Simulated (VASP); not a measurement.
Si3B4, 7 atoms in the cell. The structure is orthorhombic, space group Cmmm (No. 65). The conventional cell has a = 5.116 Å, b = 6.550 Å, c = 5.166 Å, α = 90.00°, β = 90.00°, γ = 90.00°. Si (site symmetry m2m) has 2 Si at 1.86 to 2.35 Å within 2.5 Å. Within 2.4 Å of Si (site symmetry mmm) lie 2 B at 1.85 Å and 2 Si at 2.35 Å. B (site symmetry m2m) has 2 B at 1.67 Å within 2.2 Å. Within 2.0 Å of B (site symmetry mm2) lie 3 B at 1.48 to 1.67 Å and 1 Si at 1.85 Å. The cell was generated, and may not be a known phase.

| Item | Value |
| --- | --- |
| Program | VASP 6.6.1 |
| Task | relaxation of cell and atoms |
| Functional | PBE |
| Potentials or basis | VASP PAW PBE potentials, release 64 (Si, B) |
| Cutoff | 500 eV |
| k mesh | 4 × 4 × 3 |
| Occupations | gaussian, width 0.2 eV |
| Spin | no spin polarisation |
| Dipole correction | no |
| Further INCAR settings | ALGO = Normal; EDIFF = 1e-07; IBRION = 2; EDIFFG = -0.08; NSW = 36; ISIF = 3 |

Potentials or basis: VASP PAW PBE potentials, release 64 (Si, B).

Command:

```sh
$ cat potpaw_PBE.64/Si/POTCAR potpaw_PBE.64/B/POTCAR > POTCAR
$ mpirun -np 1 vasp_std > vasp.out
```

Hardware: 1 thread of Intel(R) Xeon(R) Processor (Emerald Rapids), with other jobs on the host.

Problem. How long does it take, and how much memory?

Solution. It took 7.2 min on 1 thread of Intel(R) Xeon(R) Processor (Emerald Rapids) (shared host), peak memory 0.18 GiB. Counts: scf iterations 195, k points 14, ion steps 21.
